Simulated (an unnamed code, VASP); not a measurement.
## One calculation of HfN, two programs

```
Hf N
1.0
     3.12504    0.00000    0.00000
    -1.56252    2.70637    0.00000
     0.00000    0.00000    5.40922
Hf N
2 2
Direct
  0.66667 0.33333 0.75000
  0.33333 0.66667 0.25000
  0.00000 0.00000 0.00000
  0.00000 0.00000 0.50000
```

Alike in both runs: task relaxation of cell and atoms; functional PBEsol; k mesh 18 × 18 × 8; occupations gaussian, width 0.1 eV; no spin polarisation.

```csv
,VASP,unnamed code
version,VASP 6.6.1,unnamed code
potentials or method,"VASP PAW PBE potentials, release 64 (Hf_pv, N), cutoff 600 eV","scalar-relativistic, plane waves, PAW"
valence electrons in the cell,30,62
```

```csv
,VASP,unnamed code,unnamed code less VASP
"gap on the k mesh at the Fermi level, each at its own relaxed structure (eV)",none,none,-
relaxed volume (Å³/atom),11.33,11.41,+0.087
relaxed cell length with the largest relative difference (Å),3.119,3.127,+0.0082
```

VASP's potentials were made for PBE, not for PBEsol. A gap of «none» marks a metal or a gap that the smearing closes. VASP's potentials hold 30 valence electrons a cell and the unnamed code's 62, so a difference there can come from the potentials and not from the codes.

Spin-orbit coupling is off throughout.

How long it took:

- unnamed code: 72 s of wall time on 1 thread of an Intel Xeon at 2.7 GHz, started by `dft run input.yaml --threads 1 --pin off --max-ram 2560MiB --backend cpu --events-out ev --progress --plain --runs-dir out`.

Each run was timed once on a host shared with other jobs, which can slow it. The unnamed code's time covers its whole relaxation, of 4 steps. The unnamed code was a development build. These times show the scale of the cost.
